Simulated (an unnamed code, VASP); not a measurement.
**Ta2N in VASP and in the unnamed code**

File INCAR:

```
PREC = Accurate ; ENCUT = 520
EDIFF = 1E-7 ; ISMEAR = 0
SIGMA = 0.15 ; LREAL = False
LASPH = True ; NELM = 60
ALGO = Normal ; ISIF = 2
LWAVE = False ; LCHARG = False
NBANDS = 50
```

Contents of KPOINTS:

```
Automatic mesh
0
Gamma
  9 9 8
```

Contents of POSCAR:

```
Ta2N
1.0
    5.2288597096      0.0000000000      0.0000000000
   -2.6144298548      4.5283253413      0.0000000000
    0.0000000000      0.0000000000      4.8835331142
Ta N
6 3
Direct
    0.7027876405      0.7027876405      0.7526041962
    0.0000000000      0.2972123595      0.7526041962
    0.2972123595      0.0000000000      0.7526041962
    0.2972123595      0.2972123595      0.2473958038
    0.0000000000      0.7027876405      0.2473958038
    0.7027876405      0.0000000000      0.2473958038
    0.6666666667      0.3333333333      0.5000000000
    0.3333333333      0.6666666667      0.5000000000
    0.0000000000      0.0000000000      0.0000000000
```

Input for the unnamed code:

```yaml
crystal:
  lattice:
    - [5.2288597096, 0.0, 0.0]
    - [-2.6144298548, 4.5283253413, 0.0]
    - [0.0, 0.0, 4.8835331142]
  atoms:
    - { symbol: Ta, position: [0.7027876405, 0.7027876405, 0.7526041962] }
    - { symbol: Ta, position: [0.0, 0.2972123595, 0.7526041962] }
    - { symbol: Ta, position: [0.2972123595, 0.0, 0.7526041962] }
    - { symbol: Ta, position: [0.2972123595, 0.2972123595, 0.2473958038] }
    - { symbol: Ta, position: [0.0, 0.7027876405, 0.2473958038] }
    - { symbol: Ta, position: [0.7027876405, 0.0, 0.2473958038] }
    - { symbol: "N", position: [0.6666666667, 0.3333333333, 0.5] }
    - { symbol: "N", position: [0.3333333333, 0.6666666667, 0.5] }
    - { symbol: "N", position: [0.0, 0.0, 0.0] }
basis:
  ecutwfc: 520.0
kpoints:
  mp_grid: { grid: [9, 9, 8] }
hamiltonian:
  xc: lda
  pseudopotentials: { kind: paw, paw: { folder: soft_1 } }
scf:
  occupations: { method: gaussian, width: 0.15 }
output:
  forces: true
  stress: true
  eigenvalues: true
```

Alike in both runs: task single point; functional LDA; k mesh 9 × 9 × 8; occupations gaussian, width 0.15 eV; no spin polarisation.

|  | VASP | unnamed code |
| --- | --- | --- |
| version | VASP 6.6.1 | unnamed code |
| potentials or method | VASP PAW LDA potentials, release 64 (Ta_pv, N), cutoff 520 eV | scalar-relativistic, plane waves, PAW |
| valence electrons in the cell | 81 | 93 |

|  | VASP | unnamed code | unnamed code less VASP |
| --- | --- | --- | --- |
| gap on the k mesh at the Fermi level (eV) | none | none | - |
| pressure (GPa) | 16.1 | 14.3 | -1.75 |
| traceless stress, the component that is largest in VASP (GPa) | -3.79 | -3.84 | -0.043 |
| rms of the force components (eV/Å) | 3.231 | 3.197 | -0.0340 |

LDA's correlation is that of Perdew and Zunger in VASP and of Perdew and Wang (1992) in the unnamed code. Atom by atom the forces differ by 0.034 eV/Å (rms over components). A gap of «none» marks a metal or a gap that the smearing closes. VASP's potentials hold 81 valence electrons a cell and the unnamed code's 93, so a difference there can come from the potentials and not from the codes.

Spin-orbit coupling is off throughout.

Time and hardware:

- unnamed code: 8.6 s of wall time on 4 threads of an AMD EPYC 7R43 (Zen 3), started by `dft run input.yaml --threads 4 --pin off --max-ram 8192MiB --backend cpu --events-out ev --progress --plain --runs-dir out`.

Each time is that of a single run on a shared host, so it is rough. A run may also have computed things that aren't shown. The unnamed code was a development build. These times show the scale of the cost.
